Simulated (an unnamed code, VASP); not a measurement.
Two plane-wave programs on W

Contents of INCAR:

```
SYSTEM = W
  ALGO = Normal
  DIPOL = 0.5 0.5 0.500
  EDIFF = 1E-6
  ENCUT = 520
  GGA = PE
  IDIPOL = 3
  ISIF = 2
  ISMEAR = 0
  LASPH = .TRUE.
  LCHARG = .FALSE.
  LDIPOL = .TRUE.
  LREAL = .FALSE.
  LWAVE = .FALSE.
  NBANDS = 43
  NELM = 60
  PREC = Accurate
  SIGMA = 0.1
```

KPOINTS

```
k-points
0
G
  13 13 1
  0 0 0
```

POSCAR

```
W
1.0
    2.7570426608      0.0000000000      0.0000000000
   -0.9190142203      2.5993647487      0.0000000000
    0.0000000000      0.0000000000     24.0044636241
W
5
Direct
    0.5000000000      0.5000000000      0.3124418907
    0.0000000000      0.0000000000      0.4062209454
    0.5000000000      0.5000000000      0.5000000000
    0.0000000000      0.0000000000      0.5937790546
    0.5000000000      0.5000000000      0.6875581093
```

Input for the unnamed code:

```yaml
crystal:
  lattice:
    - [2.7570426608, 0.0, 0.0]
    - [-0.9190142203, 2.5993647487, 0.0]
    - [0.0, 0.0, 24.0044636241]
  atoms:
    - { symbol: W, position: [0.5, 0.5, 0.3124418907] }
    - { symbol: W, position: [0.0, 0.0, 0.4062209454] }
    - { symbol: W, position: [0.5, 0.5, 0.5] }
    - { symbol: W, position: [0.0, 0.0, 0.5937790546] }
    - { symbol: W, position: [0.5, 0.5, 0.6875581093] }
basis:
  ecutwfc: 420
kpoints:
  mp_grid: { grid: [13, 13, 1] }
hamiltonian:
  xc: pbe
scf:
  occupations: { method: gaussian, width: 0.1 }
  mixing: { beta: 0.9 }
  max_iter: 95
output:
  forces: true
  stress: true
  eigenvalues: true
efield:
  axis: 3
  dipole_correction: true
  ramp_width: 0.04
```

Alike in both runs: task single point; functional PBE; k mesh 13 × 13 × 1; occupations gaussian, width 0.1 eV; no spin polarisation.

|  | VASP | unnamed code |
| --- | --- | --- |
| version | VASP 6.6.1 | unnamed code |
| potentials or method | VASP PAW PBE potentials, release 64 (W_sv) | scalar-relativistic, plane waves, PAW |
| plane-wave cutoff (eV) | 520 | 420 |
| valence electrons in the cell | 70 | 70 |

|  | VASP | unnamed code | unnamed code less VASP |
| --- | --- | --- | --- |
| gap on the k mesh at the Fermi level (eV) | none | none | - |
| rms of the force components (eV/Å) | 0.327 | 0.331 | +0.0040 |

Atom by atom the forces differ by 0.009 eV/Å (rms over components). A gap of «none» marks a metal or a gap that the smearing closes. The functional is the same, so the differences come from potentials, cutoffs and numerics.

Spin-orbit coupling is off throughout.

Cost of the runs:

- unnamed code: 15 s of wall time on 1 thread of an Intel Xeon 6975P-C (Granite Rapids), started by `dft run input.yaml --threads 1 --pin off --max-ram 2560MiB --backend cpu --events-out ev --progress --plain --runs-dir out`.

Each run was timed once on a shared host, so it is rough. A run may also have computed things that aren't shown. The unnamed code was a development build. These times show the scale of the cost.
